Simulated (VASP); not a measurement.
Crystal: Si.

```
CELL_PARAMETERS angstrom
-1.56500 1.56500 1.56500
1.56500 -1.56500 1.56500
1.56500 1.56500 -1.56500
ATOMIC_POSITIONS crystal
Si 0.00000 0.00000 0.00000
```

This isn't the form of Si at room conditions, which is diamond.

| Property | Result |
| --- | --- |
| Program | VASP 6.6.1 |
| Task | relaxation of cell and atoms |
| Functional | LDA |
| Potentials or basis | VASP PAW LDA potentials, release 64 (Si) |
| Cutoff | 500 eV |
| k mesh | 11 × 11 × 11 |
| Occupations | fermi-dirac, width 0.05 eV |
| Spin | no spin polarisation |

At the start: pressure -7.3 GPa; volume 15.33 Å³/atom.

**Question.** Where does the relaxation end?

**Answer.** Over 3 steps the energy falls by 30.8 meV/atom and the volume is 14.09 Å³/atom (-8.1 %); space group Im-3m (No. 229, to 0.1 Å) before and after.

Step by step:
```tsv
step	energy change (eV)	largest force (eV/Å)	pressure (GPa)	volume (Å³)
1	0.0000	0.0000	-7.33	15.33
2	-0.0291	0.0000	2.11	13.83
3	-0.0308	0.0000	0.01	14.09
```

Final structure:
```xyz
1
Lattice="-1.5215 1.5215 1.5215 1.5215 -1.5215 1.5215 1.5215 1.5215 -1.5215" Properties=species:S:1:pos:R:3 pbc="T T T"
Si    0.0000    0.0000    0.0000
```

Run time: the LDA cell relaxation behind this took 10 s on one MPI rank of AMD EPYC 7R43 (Zen 3). Launch command: `mpirun -np 1 vasp_std > vasp.out`. The host was shared with other jobs.
